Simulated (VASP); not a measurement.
# Ni (P6_3/mmc) in VASP: further runs, part 2 of 2

VASP 6.6.1. Earlier steps stand in the parts before.

**3. Single point, PBE**

File INCAR:

```
PREC = Accurate ; ENCUT = 520
EDIFF = 1E-6 ; ISMEAR = -1
SIGMA = 0.005 ; LREAL = False
LASPH = True ; NELM = 100
ALGO = Normal ; ISIF = 2
LWAVE = False ; LCHARG = True
GGA = PE ; LELF = True
LVHAR = True ; NBANDS = 17
```

File KPOINTS:

```
regular mesh
0
Gamma
  17 17 10
```

File POSCAR:

```
Ni
1.0
    2.4726523327      0.0000000000      0.0000000000
   -1.2363261664      2.1413797349      0.0000000000
    0.0000000000      0.0000000000      4.0991691776
Ni
2
Direct
    0.3333333333      0.6666666667      0.2500000000
    0.6666666667      0.3333333333      0.7500000000
```

Potentials or basis: VASP PAW PBE potentials, release 64 (Ni).

The run is started by

```
$ cat potpaw_PBE.64/Ni/POTCAR > POTCAR
$ mpirun -np 1 vasp_std > vasp.out
```

OUTCAR:

```text
PREC = Accurate
   ENCUT = 520
   EDIFF = 1E-6
   ISMEAR = -1
   LREAL = False
   LASPH = True
   NELM = 100
   ISIF = 2
   GGA = PE

 ion  position               nearest neighbor table
   1  0.333  0.667  0.250-   2 2.50   2 2.50   2 2.50   2 2.50   2 2.50   2 2.50
   2  0.667  0.333  0.750-   1 2.50   1 2.50   1 2.50   1 2.50   1 2.50   1 2.50

  LATTYP: Found a hexagonal cell.
 ALAT       =     2.4726523327
 C/A-ratio  =     1.6578024833

  Lattice vectors:

 A1 = (   2.4726523327,   0.0000000000,   0.0000000000)
 A2 = (  -1.2363261664,   2.1413797349,   0.0000000000)
 A3 = (   0.0000000000,   0.0000000000,   4.0991691776)

Analysis of symmetry for initial positions (statically):
=====================================================================
 Subroutine PRICEL returns:
 Original cell was already a primitive cell.

 Routine SETGRP: Setting up the symmetry group for a
 hexagonal supercell.

 Subroutine GETGRP returns: Found 24 space group operations
 (whereof 12 operations were pure point group operations)
 out of a pool of 24 trial point group operations.

The static configuration has the point symmetry D_3d.
 The point group associated with its full space group is D_6h.

Analysis of symmetry for dynamics (positions and initial velocities):
=====================================================================
 Subroutine PRICEL returns:
 Original cell was already a primitive cell.

 Routine SETGRP: Setting up the symmetry group for a
 hexagonal supercell.

 Subroutine GETGRP returns: Found 24 space group operations
 (whereof 12 operations were pure point group operations)
 out of a pool of 24 trial point group operations.

The dynamic configuration has the point symmetry D_3d.
 The point group associated with its full space group is D_6h.

 Subroutine INISYM returns: Found 24 space group operations
 (whereof 12 operations are pure point group operations),
[... 110 lines left out ...]
   EFERMI =   0.00;   METHOD = LEGACY
   ISMEAR =    -1;   SIGMA  =   0.01  broadening in eV -4-tet -1-fermi 0-gaus
   EFERMI_NEDOS =   21; number of points for ismear=-14 and -15
   IALGO  =     38    algorithm
   IMIX   =      4    mixing-type and parameters
     AMIX     =   0.40;   BMIX     =  1.00
     AMIX_MAG =   1.60;   BMIX_MAG =  1.00
  volume/ion in A,a.u.               =      10.85        73.24
  Fermi-wavevector in a.u.,A,eV,Ry     =   1.593067  3.010460 34.529703  2.537862
  Thomas-Fermi vector in A             =   2.691354
   LORBIT       =      0    0 simple, 1 ext, 2 COOP (PROOUT), +10 PAW based schemes
   GGA     = PE    functional components
   LHFCALC =     F    Hartree Fock is set to
   AEXX    =    0.0000 exact exchange contribution
   IVDW    =     0    specifies the selected vdW correction
   LEPSILON=     F    determine dielectric tensor
   LRPA    =     F    only Hartree local field effects (RPA)
 non-spin polarized calculation
  energy-cutoff  :      520.00
  volume of cell :       21.70
 maximum number of plane-waves:       598
   NGX =  9   NGY =  9   NGZ = 15

 number of electron      20.0000007 magnetization

 Free energy of the ion-electron system (eV)
  ---------------------------------------------------
  ext. energy  EPLUGINS =         0.00000000
  ---------------------------------------------------
  free energy    TOTEN  =       -10.76920200 eV

  energy without entropy =      -10.76820577  energy(sigma->0) =      -10.76870389

 E-fermi :   9.2226     XC(G=0): -13.2671

 val. band max:        9.2215329488   @ k =   0.4118   0.0588   0.1000
 cond. band min:       9.2226893814   @ k =   0.4706   0.0588   0.0000
 fundamental gap:      0.0011564326
 Fermi energy:         9.2225829200

 k-point     1 :       0.0000    0.0000    0.0000
  band No.  band energies     occupation
      1       0.3671      2.00000
      2       4.7782      2.00000
      3       7.3248      2.00000
      4       7.4276      2.00000
      5       7.4276      2.00000
      6       7.6928      2.00000
[... 457 lines left out ...]
      4       6.3917      2.00000
      5       7.3701      2.00000
      6       7.3853      2.00000
[... 9 lines left out ...]
     16      29.1906      0.00000
     17      29.6806      0.00000

 [... further k-points ...]

------------------------ aborting loop because EDIFF is reached ----------------------------------------

  FORCE on cell =-STRESS in cart. coord.  units (eV):
  Direction    XX          YY          ZZ          XY          YZ          ZX
  --------------------------------------------------------------------------------------
  -------------------------------------------------------------------------------------
  Total        0.0090340      0.0090340     -0.0035110     -0.0000000      0.0000000      0.0000000
  in kB        0.6668657      0.6668657     -0.2591694     -0.0000000      0.0000000      0.0000000
  external PRESSURE =       0.3581874 kB  Pullay stress =       0.0000000 kB

 VOLUME and BASIS-vectors are now :
 -----------------------------------------------------------------------------
  energy-cutoff  :      520.00
  volume of cell :       21.70
      direct lattice vectors                 reciprocal lattice vectors
     2.472652333  0.000000000  0.000000000     0.404424021  0.233494318  0.000000000
    -1.236326166  2.141379735  0.000000000     0.000000000  0.466988635  0.000000000
     0.000000000  0.000000000  4.099169178     0.000000000  0.000000000  0.243951873

 POSITION                                       TOTAL-FORCE (eV/Angst)
 -----------------------------------------------------------------------------------
     -0.00000      1.42759      1.02479        -0.000000      0.000000      0.000000
      1.23633      0.71379      3.07438         0.000000      0.000000      0.000000
 -----------------------------------------------------------------------------------
    total drift:                               -0.000000      0.000000     -0.000000

  FREE ENERGIE OF THE ION-ELECTRON SYSTEM (eV)
  ---------------------------------------------------
  free  energy   TOTEN  =       -10.7692019980 eV

  energy  without entropy=      -10.7682057735  energy(sigma->0) =      -10.76870389
```

stdout:

```text
POSCAR found type information on POSCAR Ni
 POSCAR found :  1 types and       2 ions
 scaLAPACK will be used
 LDA part: xc-table for (Slater+PW92), standard interpolation
 POSCAR, INCAR and KPOINTS ok, starting setup
 FFT: planning ... GRIDC
 FFT: planning ... GRID_SOFT
 FFT: planning ... GRID
 WAVECAR not read
 entering main loop
```

Wall time 63 s (1 thread of Intel Xeon 8259CL, shared host); peak memory 0.17 GiB.

Results:

```yaml
Free_energy: -10.7692 eV
Pressure: 0.0 GPa
Band_gap_on_the_k_mesh: zero (bands 10 and 11 overlap by 0.54 eV)
```

Caveat: the run has no spin polarisation. Spin polarisation is off, so any magnetic state and its effect on volume and gap are missing.

**4. Relaxation of cell and atoms, PBE**

This run uses another cell than the first one, of 10.90 Å³/atom.

File INCAR:

```
PREC = Accurate ; ENCUT = 600
EDIFF = 1E-7 ; ISMEAR = -1
SIGMA = 0.05 ; LREAL = False
LASPH = True ; NELM = 100
ALGO = Normal ; ISIF = 3
LWAVE = False ; LCHARG = False
GGA = PE ; IBRION = 2
NSW = 60 ; EDIFFG = -0.005
```

File KPOINTS:

```
Automatic mesh
0
Gamma
  17 17 10
```

File POSCAR:

```
Ni
1.0
    2.4952288570      0.0000000000      0.0000000000
   -1.2476144285      2.1609315784      0.0000000000
    0.0000000000      0.0000000000      4.0422707483
Ni
2
Direct
    0.3333333333      0.6666666667      0.2500000000
    0.6666666667      0.3333333333      0.7500000000
```

Potentials or basis: VASP PAW PBE potentials, release 64 (Ni).

The run is started by

```
$ cat potpaw_PBE.64/Ni/POTCAR > POTCAR
$ mpirun -np 1 vasp_std > vasp.out
```

OUTCAR:

```text
PREC = Accurate
   ENCUT = 600
   EDIFF = 1E-7
   ISMEAR = -1
   LREAL = False
   LASPH = True
   NELM = 100
   ISIF = 3
   GGA = PE
   IBRION = 2
   NSW = 60
   EDIFFG = -0.005

 ion  position               nearest neighbor table
   1  0.333  0.667  0.250-   2 2.48   2 2.48   2 2.48   2 2.48   2 2.48   2 2.48
   2  0.667  0.333  0.750-   1 2.48   1 2.48   1 2.48   1 2.48   1 2.48   1 2.48

  LATTYP: Found a hexagonal cell.
 ALAT       =     2.4952288570
 C/A-ratio  =     1.6200000000

  Lattice vectors:

 A1 = (   2.4952288570,   0.0000000000,   0.0000000000)
 A2 = (  -1.2476144285,   2.1609315784,   0.0000000000)
 A3 = (   0.0000000000,   0.0000000000,   4.0422707483)

Analysis of symmetry for initial positions (statically):
=====================================================================
 Subroutine PRICEL returns:
 Original cell was already a primitive cell.

 Routine SETGRP: Setting up the symmetry group for a
 hexagonal supercell.

 Subroutine GETGRP returns: Found 24 space group operations
 (whereof 12 operations were pure point group operations)
 out of a pool of 24 trial point group operations.

The static configuration has the point symmetry D_3d.
 The point group associated with its full space group is D_6h.

Analysis of symmetry for dynamics (positions and initial velocities):
=====================================================================
 Subroutine PRICEL returns:
[... 307 lines left out ...]
  ext. energy  EPLUGINS =         0.00000000
  ---------------------------------------------------
  free energy    TOTEN  =       -10.80636523 eV

  energy without entropy =      -10.74118120  energy(sigma->0) =      -10.77377321

 E-fermi :   9.2191     XC(G=0): -13.2604

 val. band max:        9.2183319641   @ k =   0.2941   0.0588   0.1000
 cond. band min:       9.2200118401   @ k =   0.3529   0.2353   0.4000
 fundamental gap:      0.0016798760
 Fermi energy:         9.2190708795

 k-point     1 :       0.0000    0.0000    0.0000
  band No.  band energies     occupation
      1       0.3590      2.00000
      2       4.7774      2.00000
      3       7.3303      2.00000
      4       7.4251      2.00000
      5       7.4251      2.00000
      6       7.6948      2.00000
      7       7.6948      2.00000
      8       8.1410      2.00000
      9       8.1410      2.00000
     10       8.9699      1.98639
     11       9.0825      1.87761
     12       9.0825      1.87761
     13      15.1484      0.00000
     14      32.0509      0.00000
[... 377 lines left out ...]
      1       3.3163      2.00000
      2       6.0125      2.00000
      3       6.1688      2.00000
      4       6.3875      2.00000
      5       7.3469      2.00000
      6       7.3945      2.00000
      7       7.8583      2.00000
      8       8.1199      2.00000
      9       8.7081      1.99993
     10       9.0601      1.92017
     11       9.1521      1.58454
     12      14.8537      0.00000
     13      16.1109      0.00000
     14      21.5851      0.00000

 [... further k-points ...]

------------------------ aborting loop because EDIFF is reached ----------------------------------------

  FORCE on cell =-STRESS in cart. coord.  units (eV):
  Direction    XX          YY          ZZ          XY          YZ          ZX
  --------------------------------------------------------------------------------------
  -------------------------------------------------------------------------------------
  Total       -0.0011041     -0.0011041     -0.0020457      0.0000000      0.0000000      0.0000000
  in kB       -0.0814083     -0.0814083     -0.1508395      0.0000000      0.0000000      0.0000000
  external PRESSURE =      -0.1045521 kB  Pullay stress =       0.0000000 kB
[... 17 lines left out ...]
  FREE ENERGIE OF THE ION-ELECTRON SYSTEM (eV)
  ---------------------------------------------------
  free  energy   TOTEN  =       -10.8063652291 eV

  energy  without entropy=      -10.7411811974  energy(sigma->0) =      -10.77377321

 reached required accuracy - stopping structural energy minimisation
```

OSZICAR:

```text
N       E                     dE             d eps       ncg     rms          rms(c)
DAV:   1     0.968299039723E+02    0.96830E+02   -0.10809E+04  5608   0.231E+03
DAV:   2    -0.103242431905E+02   -0.10715E+03   -0.10291E+03  5556   0.309E+02
DAV:   3    -0.128426118553E+02   -0.25184E+01   -0.24420E+01  6210   0.686E+01
[... 47 lines left out ...]
DAV:   4    -0.108063718709E+02    0.11839E-03   -0.56716E-05  8034   0.896E-02    0.181E-02
DAV:   5    -0.108063663241E+02    0.55468E-05   -0.75346E-06  7112   0.346E-02    0.620E-03
DAV:   6    -0.108063653734E+02    0.95078E-06   -0.55782E-07  6080   0.103E-02    0.954E-04
DAV:   7    -0.108063652324E+02    0.14100E-06   -0.18197E-08  3006   0.238E-03    0.190E-04
DAV:   8    -0.108063652291E+02    0.32937E-08   -0.31855E-09  2844   0.748E-04
   5 F= -.10806365E+02 E0= -.10773773E+02  d E =-.281833E-03
```

CONTCAR:

```text
Ni
   1.00000000000000
     2.4774076508859819   -0.0000000000000000   -0.0000000000000000
    -1.2387038254429910    2.1454979611795690    0.0000000000000000
    -0.0000000000000000    0.0000000000000000    4.0879929723237494
  Ni
     2
Direct
     0.3333333332999970    0.6666666667000030    0.2500000000000000
     0.6666666667000030    0.3333333332999970    0.7500000000000000

  0.00000000E+00  0.00000000E+00  0.00000000E+00
  0.00000000E+00  0.00000000E+00  0.00000000E+00
```

Wall time 4.2 min (1 thread of Intel Xeon 8259CL, shared host); peak memory 0.19 GiB.

Results:

```yaml
Free_energy: -10.8064 eV
Relaxed_volume: 10.86 Å³/atom
Relaxed_cell: a = 2.477 Å, b = 2.477 Å, c = 4.088 Å, α = 90.00°, β = 90.00°, γ = 120.00°
Space_group_after_relaxing_to_0.1_Å: P6_3/mmc (No. 194)
Energy_gained_by_relaxing: 1.6 meV/atom
Ionic_steps: 5
Pressure_after_relaxing: 0.0 GPa
Band_gap_on_the_k_mesh: zero (bands 10 and 11 overlap by 0.54 eV)
```

Step by step:
```
step  energy change (eV)  largest force (eV/Å)  pressure (GPa)  volume (Å³)
   1              0.0000                0.0000           -0.55        21.80
   2             -0.0028                0.0000            0.47        21.68
   3             -0.0030                0.0000            0.81        21.64
   4             -0.0031                0.0000           -0.61        21.80
   5             -0.0032                0.0000           -0.01        21.73
```

Final structure:
```
CELL_PARAMETERS angstrom
2.47741 0.00000 0.00000
-1.23870 2.14550 0.00000
0.00000 0.00000 4.08799
ATOMIC_POSITIONS crystal
Ni 0.33333 0.66667 0.25000
Ni 0.66667 0.33333 0.75000
```

Caveat: the run has no spin polarisation.

**5. Relaxation of cell and atoms, PBE**

This run uses another cell than the first one, of 10.90 Å³/atom.

INCAR, as its differences from that of step 4:

```diff
@@ -2,3 +2,3 @@
 EDIFF = 1E-7 ; ISMEAR = -1
-SIGMA = 0.05 ; LREAL = False
+SIGMA = 0.005 ; LREAL = False
 LASPH = True ; NELM = 100
```

KPOINTS is that of step 4.

POSCAR is that of step 4.

The run is started by

```
$ cat potpaw_PBE.64/Ni/POTCAR > POTCAR
$ mpirun -np 1 vasp_std > vasp.out
```

Run time: 5.9 min. Hardware: 1 thread of Intel Xeon 8259CL, shared host; peak memory 0.2 GiB.

Results (log left out):

* Free energy: -10.7687 eV
* Relaxed volume: 10.85 Å³/atom
* Relaxed cell: a = 2.473 Å, b = 2.473 Å, c = 4.096 Å, α = 90.00°, β = 90.00°, γ = 120.00°
* Space group after relaxing (to 0.1 Å): P6_3/mmc (No. 194)
* Energy gained by relaxing: 2.4 meV/atom
* Ionic steps: 8
* Pressure after relaxing: 0.0 GPa
* Band gap on the k mesh: zero (bands 10 and 11 overlap by 0.54 eV)

The path:
| step | energy change (eV) | largest force (eV/Å) | pressure (GPa) | volume (Å³) |
| --- | --- | --- | --- | --- |
| 1 | 0.0000 | 0.0000 | -0.86 | 21.80 |
| 2 | -0.0037 | 0.0000 | 0.76 | 21.61 |
| 3 | -0.0039 | 0.0000 | 1.27 | 21.56 |
| 4 | -0.0045 | 0.0000 | -0.53 | 21.76 |
| 5 | -0.0047 | 0.0000 | 0.07 | 21.69 |
| 6 | -0.0047 | 0.0000 | 0.10 | 21.68 |
| 7 | -0.0047 | 0.0000 | 0.12 | 21.68 |
| 8 | -0.0047 | 0.0000 | 0.00 | 21.69 |

Final structure:
```cif
data_structure
_symmetry_space_group_name_H-M 'P 1'
_symmetry_Int_Tables_number 1
_cell_length_a 2.4729
_cell_length_b 2.4729
_cell_length_c 4.0964
_cell_angle_alpha 90.000
_cell_angle_beta 90.000
_cell_angle_gamma 120.000
_cell_volume 21.69
loop_
_atom_site_label
_atom_site_type_symbol
_atom_site_fract_x
_atom_site_fract_y
_atom_site_fract_z
_atom_site_occupancy
Ni1 Ni 0.33333 0.66667 0.25000 1
Ni2 Ni 0.66667 0.33333 0.75000 1
```

Levels at points of the mesh, in eV from the Fermi level:
```
           k point  band 7  band 8  band 9  band 10  band 11  band 12  band 13  band 14
(0.00, 0.00, 0.00)   -1.53   -1.05   -1.05    -0.28    -0.12    -0.12     5.90    22.91
(0.00, 0.00, 0.50)   -1.83   -1.83   -0.41    -0.41    -0.41    -0.41    14.35    14.35
```

Caveat: the run has no spin polarisation. Spin polarisation is off, so any magnetic state and its effect on volume and gap are missing.

**6. Summary**

```tsv
task	cell	cutoff (eV)	smearing	gap on the mesh (eV)	pressure (GPa)	relaxed volume (Å³/atom)
single point	a = 2.477, b = 2.477, c = 4.090 Å, angles 90.0, 90.0, 120.0°, 2 atoms	520	fermi-dirac 0.05 eV	none	0.0	-
single point	a = 2.473, b = 2.473, c = 4.099 Å, angles 90.0, 90.0, 120.0°, 2 atoms	520	fermi-dirac 0.005 eV	none	0.0	-
relaxation of cell and atoms	relaxed from a = 2.495, b = 2.495, c = 4.042 Å, angles 90.0, 90.0, 120.0°, 2 atoms	600	fermi-dirac 0.05 eV	none	0.0	10.86
relaxation of cell and atoms	relaxed from a = 2.495, b = 2.495, c = 4.042 Å, angles 90.0, 90.0, 120.0°, 2 atoms	600	fermi-dirac 0.005 eV	none	0.0	10.85
```

Alike in all rows: level PBE; potentials or basis VASP PAW PBE potentials, release 64 (Ni); no spin polarisation; k mesh 17 × 17 × 10.

Caveats: the run has no spin polarisation.

Total energies depend on the potentials used, so only differences within one code and one set of settings carry meaning.
